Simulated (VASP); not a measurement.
## Ti3Pt: single point with r2SCAN

Crystal: Ti3Pt.

```xyz
8
Lattice="4.9909 0.0000 0.0000 0.0000 4.9909 0.0000 0.0000 0.0000 4.9909" Properties=species:S:1:pos:R:3 pbc="T T T"
Ti    1.2477    0.0000    2.4955
Ti    2.4955    3.7432    0.0000
Ti    3.7432    0.0000    2.4955
Ti    2.4955    1.2477    0.0000
Ti    0.0000    2.4955    3.7432
Ti    0.0000    2.4955    1.2477
Pt    0.0000    0.0000    0.0000
Pt    2.4955    2.4955    2.4955
```

```json
{"Program": "VASP 6.6.1", "Task": "single point", "Functional": "r2SCAN", "Potentials or basis": "VASP PAW PBE potentials, release 64 (Ti_sv, Pt)", "Cutoff": "520 eV", "k mesh": "7 × 7 × 7", "Occupations": "fermi-dirac, width 0.1 eV", "Spin": "no spin polarisation"}
```

```
Pressure               : 4.0 GPa
Band gap on the k mesh : zero (bands 46 and 47 overlap by 0.47 eV)
```

Levels at points of the mesh, in eV from the Fermi level:
```
           k point  band 43  band 44  band 45  band 46  band 47  band 48  band 49  band 50
(0.00, 0.00, 0.00)    -1.03    -1.03    -1.03    -0.90    -0.39    -0.39    -0.27     1.07
```

Wall time 15 min on 1 thread of Intel Xeon 8259CL (shared host), peak memory 0.33 GiB.

Caveat: the cell stands under pressure; the PAW data sets were made with another functional, which shifts forces and pressure a little; spin-orbit coupling is left out, which moves the levels of the heavy elements.
